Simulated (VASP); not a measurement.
# B: single point with PBE

The system is B, a slab with vacuum.

```xyz
1
Lattice="3.8403 0.0000 0.0000 -1.9201 3.3258 0.0000 0.0000 0.0000 26.6750" Properties=species:S:1:pos:R:3 pbc="T T T"
B    -1.9224    1.1073   17.2202
```

```yaml
Program: VASP 6.6.1
Task: single point
Functional: PBE
Potentials_or_basis: VASP PAW PBE potentials, release 64 (B)
Cutoff: 420 eV
k_mesh: 9 × 9 × 1
Occupations: gaussian, width 0.1 eV
Spin: collinear spin
Starting_moments: "[1.0] μB"
Dipole_correction: yes
Further_INCAR_settings: ALGO = Normal; EDIFF = 1e-06; NBANDS = 12; NELMDL = -8
```

| Item | Value |
| --- | --- |
| Band gap on the k mesh | zero (filled and empty bands overlap) |
| Net moment | 0.97 μB per cell |
| Site moments | B +0.37 μB |
| Valence electrons inside the program's atomic spheres | B 1.31 |

Levels at points of the mesh, in eV from the Fermi level:
Spin up:
| k point | band 1 | band 2 | band 3 | band 4 | band 5 | band 6 | band 7 |
| --- | --- | --- | --- | --- | --- | --- | --- |
| (0.00, 0.00, 0.00) | -6.43 | -0.35 | 1.47 | 1.47 | 3.76 | 4.11 | 4.31 |
Spin down:
```csv
k point,band 1,band 2,band 3,band 4,band 5,band 6
"(0.00, 0.00, 0.00)",-5.36,0.37,2.68,2.68,4.14,4.42
```

Run time: 100 s on 1 thread of Intel Xeon 8481C, on a shared host, peak memory 0.47 GiB.
